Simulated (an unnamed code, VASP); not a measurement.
# Two plane-wave programs on NaSnI3

File POSCAR:

```
NaSnI3
1.0
    6.2325468245      0.0000000000      0.0000000000
    0.0000000000      6.2325468245      0.0000000000
    0.0000000000      0.0000000000      6.1879487450
Na Sn I
1 1 3
Direct
    0.0000000000      0.0000000000      0.0000000000
    0.5000000000      0.5000000000      0.5000000000
    0.5000000000      0.5000000000      0.0000000000
    0.5000000000      0.0000000000      0.5000000000
    0.0000000000      0.5000000000      0.5000000000
```

INCAR.step1

```
ALGO = Normal
EDIFF = 1E-4
ENCUT = 520
GGA = PE
ISMEAR = 0
LASPH = T
LCHARG = F
LREAL = F
LWAVE = T
NBANDS = 29
NELM = 100
PREC = Accurate
SIGMA = 0.01
```

INCAR.step2

```
ALGO = Normal
EDIFF = 1E-6
ENCUT = 520
ISIF = 2
ISMEAR = 0
ISTART = 1
LASPH = T
LCHARG = T
LELF = T
LMIXTAU = T
LREAL = F
LVHAR = T
LWAVE = F
METAGGA = R2SCAN
NBANDS = 29
NELM = 100
PREC = Accurate
SIGMA = 0.01
```

The input KPOINTS:

```
k-points
0
Gamma
  4 4 4
```

Input for the unnamed code:

```yaml
crystal:
  lattice:
    - [6.2325468245, 0.0, 0.0]
    - [0.0, 6.2325468245, 0.0]
    - [0.0, 0.0, 6.187948745]
  atoms:
    - { symbol: Na, position: [0.0, 0.0, 0.0] }
    - { symbol: Sn, position: [0.5, 0.5, 0.5] }
    - { symbol: I, position: [0.5, 0.5, 0.0] }
    - { symbol: I, position: [0.5, 0.0, 0.5] }
    - { symbol: I, position: [0.0, 0.5, 0.5] }
kpoints:
  mp_grid: { grid: [4, 4, 4] }
  band_path:
    path: [[0.0, 0.0, 0.0], [0.0, 0.5, 0.0], [0.5, 0.5, 0.0], [0.5, 0.5, 0.5]]
    npoints: 1
hamiltonian:
  xc: r2scan
scf:
  occupations: { method: fixed }
  n_extra_bands: 5
output:
  forces: true
  stress: true
  eigenvalues: true
```

Change from the starting cell: epitaxial_xy strain +0.5%.

Alike in both runs: task single point; functional r2SCAN; k mesh 4 × 4 × 4; no spin polarisation.

```csv
,VASP,unnamed code
version,VASP 6.6.1,unnamed code
potentials or method,"VASP PAW PBE potentials, release 64 (Na_pv, Sn_d, I)","plane waves, PAW"
plane-wave cutoff (eV),520,500
occupations,"gaussian, width 0.01 eV",fixed
valence electrons in the cell,42,74
```

```csv
,VASP,unnamed code,unnamed code less VASP
gap on the k mesh at the Fermi level (eV),0.44,0.44,0.000
pressure (GPa),-0.1,-0.1,+0.01
"traceless stress, the component that is largest in VASP (GPa)",0.17,0.17,+0.006
```

VASP's potentials were made for PBE, not for r2SCAN. VASP's potentials hold 42 valence electrons a cell and the unnamed code's 74, so a difference there can come from the potentials and not from the codes.

Spin-orbit coupling is off throughout.

Cost of the runs:

- unnamed code: 20 s of wall time on 4 threads of an Intel Xeon at 2.5 GHz (Skylake/Cascade Lake), started by `dft run input.yaml --threads 4 --pin off --max-ram 4608MiB --backend cpu --events-out ev --progress --plain --runs-dir out`.

Each run was timed once on a host shared with other jobs, which can slow it. A time includes anything else that the run computed. The unnamed code was a development build.
